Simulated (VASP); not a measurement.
Wanted: the native input for a VASP 6.6.1 run.

- Task: electric field gradients
- Functional: LDA
- Potentials or basis: VASP PAW LDA potentials, release 64 (Sc_sv)
- Cutoff: 520 eV
- k mesh: 13 × 13 × 13
- Occupations: fermi-dirac, width 0.03 eV
- Spin: no spin polarisation
- Dipole correction: no
- Further INCAR settings: ALGO = Normal; EDIFF = 1e-08; NBANDS = 12

The structure of Sc lies in POSCAR:

```
Sc
1.0
    0.0000000000      2.3097180993      2.3097180993
    2.3097180993      0.0000000000      2.3097180993
    2.3097180993      2.3097180993      0.0000000000
Sc
1
Direct
    0.0000000000      0.0000000000      0.0000000000
```

One way to write it, as run:

INCAR

```
PREC = Accurate
ENCUT = 520
EDIFF = 1E-8
ISMEAR = -1
SIGMA = 0.03
LREAL = False
LASPH = True
NELM = 80
ALGO = Normal
ISIF = 2
LWAVE = False
LCHARG = False
GGA = CA
LEFG = True
NBANDS = 12
```

KPOINTS

```
Automatic mesh
0
Gamma
  13 13 13
```

Potentials or basis: VASP PAW LDA potentials, release 64 (Sc_sv).

The run is started by

```console
$ cat potpaw_LDA.64/Sc_sv/POTCAR > POTCAR
$ mpirun -np 1 vasp_std > vasp.out
```

Results of the run:

* Pressure: -4.9 GPa

Caveat: without QUAD_EFG the Cq values of the log hold for a quadrupole moment of 1 mb, not for the nuclei.

It took 6 s on 1 thread of Intel(R) Xeon(R) 6975P-C (Granite Rapids), with other jobs on the host, peak memory 0.14 GiB.
